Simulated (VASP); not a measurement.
Wanted: the native input for a VASP 6.6.1 run.

```yaml
Task: single point
Functional: PBE
Potentials_or_basis: VASP PAW PBE potentials, release 64 (Be, S)
Cutoff: 520 eV
k_mesh: 2 × 2 × 2
Occupations: fermi-dirac, width 0.052 eV
Spin: no spin polarisation
Dipole_correction: no
Further_INCAR_settings: LREAL = Auto; ALGO = Normal; EDIFF = 1e-06; NBANDS = 46
```

The structure of BeS lies in POSCAR:

```
BeS
1.0
    0.0000000000      4.8686132732      4.8686132732
    4.8686132732      0.0000000000      4.8686132732
    4.8686132732      4.8686132732      0.0000000000
Be S
8 8
Direct
    0.0154462874     -0.0112520747     -0.0173513473
   -0.0079184765      0.0164317837      0.4839819611
   -0.0137829801      0.5134334686      0.0090023581
   -0.0023669984      0.5197535434      0.4919651378
    0.4893608028     -0.0110948430      0.0157039583
    0.4894851709      0.0020699939      0.4911020584
    0.5179238643      0.4858512819      0.0151320296
    0.4879926514      0.4725558123      0.5418248179
    0.1251512424      0.1305895466      0.1071241380
    0.1400055748      0.1254626247      0.5948562429
    0.1363088343      0.6335150949      0.1146488679
    0.0972590086      0.6496088973      0.6350285649
    0.6290043649      0.1181155635      0.1306320639
    0.6205718817      0.1207164067      0.6232919580
    0.6221325930      0.6255541012      0.1405486453
    0.6362735806      0.5998819040      0.6450534934
```

The input as run:

INCAR

```
SYSTEM = BeS
PREC = Accurate ; ENCUT = 520
EDIFF = 1E-6 ; ISMEAR = -1
SIGMA = 0.052 ; LREAL = Auto
LASPH = .TRUE. ; NELM = 80
ALGO = Normal ; ISIF = 2
LWAVE = .FALSE. ; LCHARG = .FALSE.
GGA = PE ; NBANDS = 46
```

KPOINTS

```
regular mesh
0
G
  2 2 2
  0 0 0
```

Potentials or basis: VASP PAW PBE potentials, release 64 (Be, S).

Run with:

```bash
$ cat potpaw_PBE.64/Be/POTCAR potpaw_PBE.64/S/POTCAR > POTCAR
$ mpirun -np 1 vasp_std > vasp.out
```

Results of the run:

The pressure is 1.7 GPa, the largest force is 1.624 eV/Å and the band gap on the k mesh is 2.95 eV, direct.

Caveat: the k points lie up to 0.56 Å⁻¹ apart; forces of over 1 eV/Å act on the atoms, so gaps and moduli don't describe the material at rest.

Run time: 2.1 min on 1 thread of Intel(R) Xeon(R) 6975P-C (Granite Rapids) (shared host), peak memory 0.39 GiB.
